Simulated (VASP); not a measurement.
# DyMgF: single point with PBE

Crystal: DyMgF.

```xyz
3
Lattice="3.6796 0.0000 0.0000 0.0000 3.6796 0.0000 0.0000 0.0000 4.2057" Properties=species:S:1:pos:R:3 pbc="T T T"
Dy    0.0000    0.0000    0.0000
Mg    1.8398    1.8398    2.1029
F     1.8398    1.8398    0.0000
```

The cell was built from a structure type or drawn by symmetry, and may not be a known phase.

```json
{
 "Program": "VASP 6.6.1",
 "Task": "single point",
 "Functional": "PBE",
 "Potentials or basis": "VASP PAW PBE potentials, release 64 (Dy_3, Mg, F), 4f in core",
 "Cutoff": "600 eV",
 "k mesh": "5 × 5 × 5",
 "Occupations": "gaussian, width 0.2 eV",
 "Spin": "no spin polarisation",
 "Dipole correction": "no",
 "Mended": "yes",
 "Further INCAR settings": "ALGO = Normal; EDIFF = 1e-06; NBANDS = 16"
}
```

```
Pressure               : 0.1 GPa
Band gap on the k mesh : zero (bands 9 and 10 overlap by 0.96 eV)
```

Stress tensor (GPa, compression positive):
```
0.03 0.00 0.00
0.00 0.03 0.00
0.00 0.00 0.28
```

Levels at points of the mesh, in eV from the Fermi level:
```
           k point  band 5  band 6  band 7  band 8  band 9  band 10  band 11  band 12  band 13  band 14
(0.00, 0.00, 0.00)   -8.85   -8.25   -8.25   -5.06   -1.28     0.53     2.66     2.66     2.98     4.85
```

It took 8.5 s on 1 thread of AMD EPYC 9R45 96-Core Processor (Zen 5), on a shared host, peak memory 0.17 GiB.

Caveat: spin-orbit coupling is left out, which moves the levels of the heavy elements; the 4f electrons are frozen in the core, so they carry no moment and show no levels; the run has no spin polarisation. Spin polarisation is off, so any magnetic state and its effect on volume and gap are missing.
